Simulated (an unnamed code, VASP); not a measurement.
**Ti2C in VASP and in the unnamed code**

Contents of INCAR:

```
SYSTEM = Ti2C
ALGO = Normal
EDIFF = 1E-6
ENCUT = 520
GGA = PS
ISIF = 2
ISMEAR = 0
LASPH = .True.
LCHARG = .False.
LREAL = .False.
LWAVE = .False.
NBANDS = 21
NELM = 60
PREC = Accurate
SIGMA = 0.1
```

The input KPOINTS:

```
k-points
0
Gamma
  4 4 4
  0 0 0
```

The input POSCAR:

```
Ti2C
1.0
    1.4761162702      0.8900916085      4.8379157671
   -1.5716777868      0.9006490665      4.8665503638
   -0.0386377315     -1.7868934050      4.8515221397
Ti C
2 1
Direct
    0.2496913355      0.2362156932      0.2622527162
    0.7543698795      0.7512932255      0.7547876511
    0.5125052711      0.5061852794      0.4972614912
```

Input for the unnamed code:

```yaml
crystal:
  lattice:
    - [1.4761162702, 0.8900916085, 4.8379157671]
    - [-1.5716777868, 0.9006490665, 4.8665503638]
    - [-0.0386377315, -1.786893405, 4.8515221397]
  atoms:
    - { symbol: Ti, position: [0.2496913355, 0.2362156932, 0.2622527162] }
    - { symbol: Ti, position: [0.7543698795, 0.7512932255, 0.7547876511] }
    - { symbol: C, position: [0.5125052711, 0.5061852794, 0.4972614912] }
basis:
  ecutwfc: 420
kpoints:
  mp_grid: { grid: [4, 4, 4] }
hamiltonian:
  xc: pbesol
scf:
  occupations: { method: gaussian, width: 0.1 }
output:
  forces: true
  stress: true
  eigenvalues: true
```

Change from the starting cell: kmesh displaced: [4, 4, 4] Gamma-centred.

Alike in both runs: task single point; functional PBEsol; k mesh 4 × 4 × 4; occupations gaussian, width 0.1 eV; no spin polarisation.

```csv
,VASP,unnamed code
version,VASP 6.6.1,unnamed code
potentials or method,"VASP PAW PBE potentials, release 64 (Ti_sv, C), cutoff 520 eV","scalar-relativistic, plane waves, PAW"
valence electrons in the cell,28,28
```

The unnamed code gave:

```
gap on the k mesh at the Fermi level (eV)                     : none
pressure (GPa)                                                : -7.5
traceless stress, the component that is largest in VASP (GPa) : 4.22
rms of the force components (eV/Å)                            : 0.507
```

Estimate VASP's values.

gap on the k mesh at the Fermi level (eV): none; pressure (GPa): -7.4; traceless stress, the component that is largest in VASP (GPa): 4.22; rms of the force components (eV/Å): 0.499.

VASP's potentials were made for PBE, not for PBEsol. Atom by atom the forces differ by 0.012 eV/Å (rms over components). A gap of «none» marks a metal or a gap that the smearing closes.

The k mesh is coarse, so the values compare programs but aren't converged.

How long it took:

- unnamed code: 2.1 s of wall time on 1 thread of an Intel Xeon at 2.7 GHz, started by `dft run input.yaml --threads 1 --pin off --max-ram 2560MiB --backend cpu --events-out ev --progress --plain --runs-dir out`.

Each time is that of a single run on a shared host, so it is rough. A time includes anything else that the run computed. The unnamed code was a development build. These times show the scale of the cost.
